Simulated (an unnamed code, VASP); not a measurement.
**One calculation of Be16CO, two programs**

```
Be C O
1.0
     4.52544    0.00000    0.00000
    -2.26272    3.91914    0.00000
     0.00000    0.00000   23.47617
Be C O
16 1 1
Direct
  0.33333 0.16667 0.17039
  0.33333 0.66667 0.17039
  0.83333 0.16667 0.17039
  0.83333 0.66667 0.17039
  0.16667 0.33333 0.24635
  0.16667 0.83333 0.24635
  0.66667 0.33333 0.24635
  0.66667 0.83333 0.24635
  0.33333 0.16667 0.32419
  0.33333 0.66667 0.32419
  0.83333 0.16667 0.32419
  0.83333 0.66667 0.32419
  0.16667 0.33333 0.40365
  0.16667 0.83333 0.40365
  0.66667 0.33333 0.40365
  0.66667 0.83333 0.40365
  0.16667 0.33333 0.48288
  0.27131 0.22869 0.51782
```

Alike in both runs: task single point; functional PBE; k mesh 6 × 6 × 1; occupations gaussian, width 0.1 eV; no spin polarisation.

|  | VASP | unnamed code |
| --- | --- | --- |
| version | VASP 6.6.1 | unnamed code |
| potentials or method | VASP PAW PBE potentials, release 64 (Be, C_h, O_h) | scalar-relativistic, plane waves, PAW |
| plane-wave cutoff (eV) | 1000 | 420 |
| valence electrons in the cell | 42 | 42 |

The unnamed code gave:

- gap on the k mesh at the Fermi level (eV): none
- rms of the force components (eV/Å): 0.422
- work function, face that differs most (eV): 4.92

Task: Estimate VASP's values.

Result: gap on the k mesh at the Fermi level (eV): none; rms of the force components (eV/Å): 0.419; work function, face that differs most (eV): 4.92.

Atom by atom the forces differ by 0.010 eV/Å (rms over components). A gap of «none» marks a metal or a gap that the smearing closes. With one functional, cell and mesh, what is left measures potentials, basis and numerics.

How long it took:

- unnamed code: 4 s of wall time on 4 threads of an AMD EPYC 7R13 (Zen 3), started by `dft run input.yaml --threads 4 --pin off --max-ram 12288MiB --backend cpu --events-out ev --progress --plain --runs-dir out`.

Each time is that of a single run on a host shared with other jobs, which can slow it. A run may also have computed things that aren't shown. The unnamed code was a development build. These times show the scale of the cost.
